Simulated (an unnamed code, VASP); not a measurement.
Two plane-wave programs on Al4Cl

```
CELL_PARAMETERS angstrom
-1.96470 1.96470 6.58502
1.96470 -1.96470 6.58502
1.96470 1.96470 -6.58502
ATOMIC_POSITIONS crystal
Al 0.25000 0.75000 0.50000
Al 0.75000 0.25000 0.50000
Al 0.39979 0.39979 0.00000
Al 0.60021 0.60021 0.00000
Cl 0.00000 0.00000 0.00000
```

Change from the starting cell: species swapped into the SrIn4 type (I4/mmm, No. 139).

Alike in both runs: functional PBE; k mesh 6 × 6 × 6; occupations gaussian, width 0.1 eV; no spin polarisation.

The unnamed code relaxed the structure, and its values are those at the end. VASP's run is a single point on that final structure, the one shown.

|  | VASP | unnamed code |
| --- | --- | --- |
| version | VASP 6.6.1 | unnamed code |
| potentials or method | VASP PAW PBE potentials, release 64 (Al, Cl) | scalar-relativistic, plane waves, PAW |
| plane-wave cutoff (eV) | 520 | 420 |
| valence electrons in the cell | 19 | 19 |

VASP gave:

* gap on the k mesh at the Fermi level (eV): none
* pressure (GPa): -0.2
* rms of the force components (eV/Å): 0.005

Problem. What did the unnamed code give for the same quantities?

Solution. gap on the k mesh at the Fermi level (eV): none; pressure (GPa): -0.1; rms of the force components (eV/Å): 0.004.

A gap of «none» marks a metal or a gap that the smearing closes.

The k mesh is coarse, so the values compare programs but aren't converged.

Time and hardware:

|  | unnamed code | VASP |
| --- | --- | --- |
| wall time | 69 s | not given |
| run on | 1 thread | 1 core |
| processor | Intel Xeon at 2.5 GHz (Skylake/Cascade Lake) | Intel Xeon 8259CL |
| launch command | `dft run input.yaml --threads 1 --pin off --max-ram 2560MiB --backend cpu --events-out ev --progress --plain --runs-dir out` | `mpirun -np 1 vasp_std > vasp.out` |

Each time is that of a single run on a shared host, so it is rough. The unnamed code's time covers its whole relaxation, of 11 steps. The unnamed code was a development build.
